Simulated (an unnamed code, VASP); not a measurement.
## MgRe3: VASP beside the unnamed code

Contents of INCAR:

```
PREC     = Accurate       # precision mode
ENCUT    = 520            # plane-wave cutoff, eV
EDIFF    = 1E-6           # SCF threshold, eV
ISMEAR   = -1             # smearing method
SIGMA    = 0.1            # smearing width, eV
LREAL    = F              # projectors in reciprocal space
LASPH    = T              # aspherical terms in the spheres
NELM     = 60             # most SCF steps
ALGO     = Normal         # electronic algorithm
ISIF     = 2              # what is computed and relaxed
LWAVE    = F              # write WAVECAR
LCHARG   = T              # write CHGCAR
GGA      = PE             # functional
LELF     = T              # ELF
LVHAR    = T            
NBANDS   = 20             # bands
```

KPOINTS

```
Automatic mesh
0
Gamma
  10 10 10
```

The input POSCAR:

```
MgRe3
1.0
    0.0000000000      3.0522394000      3.1145300000
    3.0522394000      0.0000000000      3.1145300000
    3.0522394000      3.0522394000      0.0000000000
Mg Re
1 3
Direct
    0.0000000000      0.0000000000      0.0000000000
    0.2500000000      0.2500000000      0.2500000000
    0.5000000000      0.5000000000      0.5000000000
    0.7500000000      0.7500000000      0.7500000000
```

Input for the unnamed code:

```yaml
crystal:
  lattice:
    - [0.0, 3.0522394, 3.11453]
    - [3.0522394, 0.0, 3.11453]
    - [3.0522394, 3.0522394, 0.0]
  atoms:
    - { symbol: Mg, position: [0.0, 0.0, 0.0] }
    - { symbol: Re, position: [0.25, 0.25, 0.25] }
    - { symbol: Re, position: [0.5, 0.5, 0.5] }
    - { symbol: Re, position: [0.75, 0.75, 0.75] }
basis:
  ecutwfc: 520.0
kpoints:
  mp_grid:
    grid: [10, 10, 10]
scf:
  occupations:
    method: fermi_dirac
    width: 0.1
output:
  stress: true
```

Alike in both runs: task single point; functional PBE; k mesh 10 × 10 × 10; occupations fermi-dirac, width 0.1 eV; no spin polarisation.

|  | VASP | unnamed code |
| --- | --- | --- |
| version | VASP 6.6.1 | unnamed code |
| potentials or method | VASP PAW PBE potentials, release 64 (Mg, Re), cutoff 520 eV | plane waves, PAW |
| valence electrons in the cell | 23 | 55 |

|  | VASP | unnamed code | unnamed code less VASP |
| --- | --- | --- | --- |
| pressure (GPa) | 10.6 | 11.1 | +0.48 |
| traceless stress, the component that is largest in VASP (GPa) | -1.92 | -1.92 | +0.006 |

VASP's potentials hold 23 valence electrons a cell and the unnamed code's 55, so a difference there can come from the potentials and not from the codes.

Neither program's run includes spin-orbit coupling.
